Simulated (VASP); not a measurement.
# Pd (Fm-3m) in VASP: single point with PBEsol

Aim: the single point of Pd with PBEsol.

Everything below comes from runs of VASP 6.6.1. Logs are shortened: lines on timing, memory, paths and dates and some standing lists are left out, and cuts for length are marked.

## Step 1: The cell of the first run

The structure is cubic, space group Fm-3m (No. 225). The conventional cell has a = 3.873 Å, b = 3.873 Å, c = 3.873 Å, α = 90.00°, β = 90.00°, γ = 90.00°. Within 3.6 Å of Pd (site symmetry m-3m) lie 12 Pd at 2.74 Å.

## Step 2: Single point, PBEsol

Input file INCAR:

```
SYSTEM = Pd
ALGO     = Normal         ! electronic algorithm
EDIFF    = 1E-6           ! SCF threshold, eV
ENCUT    = 500            ! plane-wave cutoff, eV
GGA      = PS             ! functional
GGA_COMPAT= .FALSE.      
ISIF     = 2              ! what is computed and relaxed
ISMEAR   = 1              ! smearing method
LASPH    = .TRUE.         ! aspherical terms in the spheres
LCHARG   = .FALSE.        ! write CHGCAR
LREAL    = .FALSE.        ! projectors in reciprocal space
LWAVE    = .FALSE.        ! write WAVECAR
NBANDS   = 28             ! bands
NELM     = 120            ! most SCF steps
PREC     = Accurate       ! precision mode
SIGMA    = 0.1            ! smearing width, eV
```

Input file KPOINTS:

```
k-points
0
G
  5 5 5
  0 0 0
```

Input file POSCAR:

```
Pd
1.0
    3.8729851462      0.0000000000      0.0000000000
    0.0000000000      3.8729851462      0.0000000000
    0.0000000000      0.0000000000      3.8729851462
Pd
4
Direct
    0.0000000000      0.0000000000      0.0000000000
    0.0000000000      0.5000000000      0.5000000000
    0.5000000000      0.0000000000      0.5000000000
    0.5000000000      0.5000000000      0.0000000000
```

Potentials or basis: VASP PAW PBE potentials, release 64 (Pd).

Started as:

```
$ cat potpaw_PBE.64/Pd/POTCAR > POTCAR
$ mpirun -np 1 vasp_std > vasp.out
```

OUTCAR:

```text
SYSTEM = Pd
   EDIFF = 1E-6
   ENCUT = 500
   GGA = PS
   ISIF = 2
   ISMEAR = 1
   LASPH = .TRUE.
   LREAL = .FALSE.
   NELM = 120
   PREC = Accurate

 ion  position               nearest neighbor table
   1  0.000  0.000  0.000-   2 2.74   3 2.74   4 2.74   2 2.74   3 2.74   2 2.74   4 2.74   2 2.74
                             3 2.74   4 2.74   3 2.74   4 2.74
   2  0.000  0.500  0.500-   1 2.74   3 2.74   4 2.74   1 2.74   4 2.74   1 2.74   3 2.74   1 2.74
                             3 2.74   4 2.74   4 2.74   3 2.74
   3  0.500  0.000  0.500-   1 2.74   2 2.74   4 2.74   1 2.74   4 2.74   2 2.74   4 2.74   4 2.74
                             1 2.74   2 2.74   1 2.74   2 2.74
   4  0.500  0.500  0.000-   1 2.74   2 2.74   3 2.74   2 2.74   3 2.74   1 2.74   3 2.74   3 2.74
                             1 2.74   2 2.74   2 2.74   1 2.74

  LATTYP: Found a simple cubic cell.
 ALAT       =     3.8729851462

  Lattice vectors:

 A1 = (   3.8729851462,   0.0000000000,   0.0000000000)
 A2 = (   0.0000000000,   3.8729851462,   0.0000000000)
 A3 = (   0.0000000000,   0.0000000000,   3.8729851462)

Analysis of symmetry for initial positions (statically):
=====================================================================
 Subroutine PRICEL returns following result:

  LATTYP: Found a face centered cubic cell.
 ALAT       =     3.8729851462

  Lattice vectors:

 A1 = (   1.9364925731,  -1.9364925731,   0.0000000000)
 A2 = (   1.9364925731,   0.0000000000,   1.9364925731)
 A3 = (   0.0000000000,  -1.9364925731,   1.9364925731)

   4 primitive cells build up your supercell.

 Routine SETGRP: Setting up the symmetry group for a
 simple cubic supercell.

 Subroutine GETGRP returns: Found 48 space group operations
 (whereof 48 operations were pure point group operations)
 out of a pool of 48 trial point group operations.

The static configuration has the point symmetry O_h .

Analysis of symmetry for dynamics (positions and initial velocities):
=====================================================================
 Subroutine PRICEL returns following result:

  LATTYP: Found a face centered cubic cell.
 ALAT       =     3.8729851462

  Lattice vectors:

 A1 = (   1.9364925731,  -1.9364925731,   0.0000000000)
 A2 = (   1.9364925731,   0.0000000000,   1.9364925731)
 A3 = (   0.0000000000,  -1.9364925731,   1.9364925731)

   4 primitive cells build up your supercell.

 Routine SETGRP: Setting up the symmetry group for a
 simple cubic supercell.

 Subroutine GETGRP returns: Found 48 space group operations
 (whereof 48 operations were pure point group operations)
 out of a pool of 48 trial point group operations.

The dynamic configuration has the point symmetry O_h .

 Subroutine INISYM returns: Found 48 space group operations
 (whereof 48 operations are pure point group operations),
 and found     4 'primitive' translations

----------------------------------------------------------------------------------------

                                     Primitive cell

  volume of cell :      14.5237

  direct lattice vectors                    reciprocal lattice vectors
     1.936492573 -1.936492573  0.000000000     0.258198770 -0.258198770 -0.258198770
     1.936492573  0.000000000  1.936492573     0.258198770  0.258198770  0.258198770
     0.000000000 -1.936492573  1.936492573    -0.258198770 -0.258198770  0.258198770

  length of vectors
     2.738614060  2.738614060  2.738614060     0.447213388  0.447213388  0.447213388

  position of ions in fractional coordinates (direct lattice)
     0.000000000  0.000000000  0.000000000

  ion indices of the primitive-cell ions
   primitive index   ion index
                 1           1

----------------------------------------------------------------------------------------

 KPOINTS: k-points

Automatic generation of k-mesh.
 Grid dimensions read from file:
 generate k-points for:    5    5    5

 Generating k-lattice:

  Cartesian coordinates                     Fractional coordinates (reciprocal lattice)
     0.051639754  0.000000000  0.000000000     0.200000000  0.000000000  0.000000000
     0.000000000  0.051639754  0.000000000     0.000000000  0.200000000  0.000000000
     0.000000000  0.000000000  0.051639754     0.000000000  0.000000000  0.200000000

  Length of vectors
     0.051639754  0.051639754  0.051639754

  Shift w.r.t. Gamma in fractional coordinates (k-lattice)
     0.000000000  0.000000000  0.000000000

 Subroutine IBZKPT returns following result:
 ===========================================

 Found     10 irreducible k-points:

 Following reciprocal coordinates:
            Coordinates               Weight
  0.000000  0.000000  0.000000      1.000000
  0.200000  0.000000  0.000000      6.000000
  0.400000  0.000000  0.000000      6.000000
  0.200000  0.200000  0.000000     12.000000
  0.400000  0.200000  0.000000     24.000000
  0.400000  0.400000  0.000000     12.000000
  0.200000  0.200000  0.200000      8.000000
  0.400000  0.200000  0.200000     24.000000
  0.400000  0.400000  0.200000     24.000000
  0.400000  0.400000  0.400000      8.000000
   k-points           NKPTS =     10   k-points in BZ     NKDIM =     10   number of bands    NBANDS=     28
   number of dos      NEDOS =    301   number of ions     NIONS =      4
   total plane-waves  NPLWV =  21952
   dimension x,y,z NGX =    28 NGY =   28 NGZ =   28
   dimension x,y,z NGXF=    56 NGYF=   56 NGZF=   56
   ions per type =               4
   NGX,Y,Z   is equivalent  to a cutoff of  12.02, 12.02, 12.02 a.u.
   NGXF,Y,Z  is equivalent  to a cutoff of  24.04, 24.04, 24.04 a.u.
 SYSTEM =  Pd
   PREC   = accura    normal or accurate (medium, high low for compatibility)
   ISTART =      0    job   : 0-new  1-cont  2-samecut
   ICHARG =      2    charge: 1-file 2-atom 10-const
   ISPIN  =      1    spin polarized calculation?
   LNONCOLLINEAR =      F non collinear calculations
   LSORBIT =      F    spin-orbit coupling
   LASPH  =      T    aspherical Exc in radial PAW
   ENCUT  =  500.0 eV  36.75 Ry    6.06 a.u.   7.06  7.06  7.06*2*pi/ulx,y,z
   NELM   =    120;   NELMIN=  2; NELMDL= -5     # of ELM steps
   EDIFF  = 0.1E-05   stopping-criterion for ELM
   LREAL  =      F    real-space projection
   EDIFFG = 0.1E-04   stopping-criterion for IOM
   NSW    =      0    number of steps for IOM
   IBRION =     -1    ionic relax: 0-MD 1-quasi-New 2-CG
   NFREE  =      0    steps in history (QN), initial steepest desc. (CG)
   ISIF   =      2    stress and relaxation
   ISYM   =      2    0-nonsym 1-usesym 2-fastsym
   POTIM  = 0.5000    time-step for ionic-motion
   TEBEG  =    0.0;   TEEND  =   0.0 temperature during run
   PSTRESS=    0.0 pullay stress
   NELECT =      40.0000    total number of electrons
   NUPDOWN=      -1.0000    fix difference up-down
   EMIN   =  10.00;   EMAX   =-10.00  energy-range for DOS
   EFERMI =   0.00;   METHOD = LEGACY
   ISMEAR =     1;   SIGMA  =   0.10  broadening in eV -4-tet -1-fermi 0-gaus
   EFERMI_NEDOS =   21; number of points for ismear=-14 and -15
   IALGO  =     38    algorithm
   IMIX   =      4    mixing-type and parameters
     AMIX     =   0.40;   BMIX     =  1.00
     AMIX_MAG =   1.60;   BMIX_MAG =  1.00
  volume/ion in A,a.u.               =      14.52        98.01
  Fermi-wavevector in a.u.,A,eV,Ry     =   1.445603  2.731793 28.433014  2.089768
  Thomas-Fermi vector in A             =   2.563766
   LORBIT       =      0    0 simple, 1 ext, 2 COOP (PROOUT), +10 PAW based schemes
   GGA     = PS    functional components
   LHFCALC =     F    Hartree Fock is set to
   AEXX    =    0.0000 exact exchange contribution
   IVDW    =     0    specifies the selected vdW correction
   LEPSILON=     F    determine dielectric tensor
   LRPA    =     F    only Hartree local field effects (RPA)
 non-spin polarized calculation
 Methfessel and Paxton  Order N= 1 SIGMA  =   0.10
  energy-cutoff  :      500.00
  volume of cell :       58.09
 maximum number of plane-waves:      1481
   NGX = 15   NGY = 15   NGZ = 15

 number of electron      40.0000032 magnetization

 Free energy of the ion-electron system (eV)
  ---------------------------------------------------
  ext. energy  EPLUGINS =         0.00000000
  ---------------------------------------------------
  free energy    TOTEN  =       -23.87484667 eV

  energy without entropy =      -23.87349794  energy(sigma->0) =      -23.87439709

 E-fermi :   9.8274     XC(G=0): -13.4781

 val. band max:        9.7780276011   @ k =   0.4000   0.2000   0.2000
 cond. band min:       9.8333125545   @ k =   0.0000   0.0000   0.0000
 fundamental gap:      0.0552849535
 Fermi energy:         9.8274245516

 k-point     1 :       0.0000    0.0000    0.0000
  band No.  band energies     occupation
      1       2.5225      2.00000
      2       4.3195      2.00000
      3       4.3195      2.00000
      4       4.3195      2.00000
      5       4.6215      2.00000
      6       4.6215      2.00000
[... 20 lines left out ...]
     27      20.7536      0.00000
     28      23.0794      0.00000

 k-point     2 :       0.2000    0.0000    0.0000
  band No.  band energies     occupation
      1       3.0059      2.00000
      2       4.5411      2.00000
      3       4.6265      2.00000
      4       4.6265      2.00000
      5       4.8103      2.00000
      6       4.9098      2.00000
[... 20 lines left out ...]
     27      22.2317      0.00000
     28      22.2318      0.00000

 k-point     3 :       0.4000    0.0000    0.0000
  band No.  band energies     occupation
      1       4.2194      2.00000
      2       4.8975      2.00000
      3       5.2703      2.00000
      4       5.2703      2.00000
      5       5.3322      2.00000
      6       5.7619      2.00000
[... 20 lines left out ...]
     27      20.3732      0.00000
     28      20.3732      0.00000

 k-point     4 :       0.2000    0.2000    0.0000
  band No.  band energies     occupation
      1       3.4495      2.00000
      2       4.7986      2.00000
      3       4.8627      2.00000
      4       4.8627      2.00000
      5       5.0765      2.00000
      6       5.0765      2.00000
[... 20 lines left out ...]
     27      22.7324      0.00000
     28      22.7329      0.00000

 k-point     5 :       0.4000    0.2000    0.0000
  band No.  band energies     occupation
      1       4.5671      2.00000
      2       5.2536      2.00000
      3       5.3850      2.00000
      4       5.5323      2.00000
      5       5.5547      2.00000
      6       5.8533      2.00000
[... 20 lines left out ...]
     27      20.9497      0.00000
     28      21.4413      0.00000

 k-point     6 :       0.4000    0.4000    0.0000
  band No.  band energies     occupation
      1       5.3549      2.00000
      2       5.6727      2.00000
      3       6.0285      2.00000
      4       6.0285      2.00000
      5       6.0693      2.00000
      6       6.0693      2.00000
[... 20 lines left out ...]
     27      22.6032      0.00000
     28      22.6032      0.00000

 k-point     7 :       0.2000    0.2000    0.2000
  band No.  band energies     occupation
      1       3.7985      2.00000
      2       4.9557      2.00000
      3       4.9557      2.00000
      4       4.9557      2.00000
      5       5.4706      2.00000
      6       5.4706      2.00000
[... 20 lines left out ...]
     27      20.0459      0.00000
     28      23.4672      0.00000

 k-point     8 :       0.4000    0.2000    0.2000
  band No.  band energies     occupation
      1       4.6120      2.00000
      2       5.1087      2.00000
      3       5.4332      2.00000
      4       5.4332      2.00000
      5       5.9942      2.00000
      6       5.9942      2.00000
[... 20 lines left out ...]
     27      21.9246      0.00000
     28      24.0564      0.00000

 k-point     9 :       0.4000    0.4000    0.2000
  band No.  band energies     occupation
      1       4.8017      2.00000
      2       5.1460      2.00000
      3       5.1460      2.00000
      4       5.2495      2.00000
      5       6.3362      2.00000
      6       6.5061      2.00000
[... 20 lines left out ...]
     27      19.4880      0.00000
     28      21.5889      0.00000

 k-point    10 :       0.4000    0.4000    0.4000
  band No.  band energies     occupation
      1       4.4814      2.00000
      2       4.6646      2.00000
      3       4.6646      2.00000
      4       4.6646      2.00000
      5       6.7159      2.00000
      6       6.7159      2.00000
[... 20 lines left out ...]
     27      17.5183      0.00000
     28      19.1246      0.00000

------------------------ aborting loop because EDIFF is reached ----------------------------------------

  FORCE on cell =-STRESS in cart. coord.  units (eV):
  Direction    XX          YY          ZZ          XY          YZ          ZX
  --------------------------------------------------------------------------------------
  -------------------------------------------------------------------------------------
  Total       -0.1106689     -0.1106689     -0.1106689     -0.0000000     -0.0000000      0.0000000
  in kB       -3.0520996     -3.0520996     -3.0520996     -0.0000000     -0.0000000      0.0000000
  external PRESSURE =      -3.0520996 kB  Pullay stress =       0.0000000 kB

 VOLUME and BASIS-vectors are now :
 -----------------------------------------------------------------------------
  energy-cutoff  :      500.00
  volume of cell :       58.09
      direct lattice vectors                 reciprocal lattice vectors
     3.872985146  0.000000000  0.000000000     0.258198770  0.000000000  0.000000000
     0.000000000  3.872985146  0.000000000     0.000000000  0.258198770  0.000000000
     0.000000000  0.000000000  3.872985146     0.000000000  0.000000000  0.258198770

 POSITION                                       TOTAL-FORCE (eV/Angst)
 -----------------------------------------------------------------------------------
      0.00000      0.00000      0.00000         0.000000     -0.000000      0.000000
      0.00000      1.93649      1.93649        -0.000000     -0.000000      0.000000
      1.93649      0.00000      1.93649         0.000000     -0.000000      0.000000
      1.93649      1.93649      0.00000        -0.000000      0.000000     -0.000000
 -----------------------------------------------------------------------------------
    total drift:                                0.000000      0.000000      0.000000

  FREE ENERGIE OF THE ION-ELECTRON SYSTEM (eV)
  ---------------------------------------------------
  free  energy   TOTEN  =       -23.8748466663 eV

  energy  without entropy=      -23.8734979448  energy(sigma->0) =      -23.87439709
```

It took 14 s on 1 thread of Intel Xeon 8481C, shared host; peak memory 0.15 GiB.

Results:

```yaml
Free_energy: -23.8748 eV
Pressure: -0.3 GPa
Band_gap_on_the_k_mesh: zero (bands 20 and 21 overlap by 0.45 eV)
```

Caveat: the PAW data sets were made with another functional, which shifts forces and pressure a little.

The gap in the log of VASP goes by the Fermi energy; the results here count the filled bands.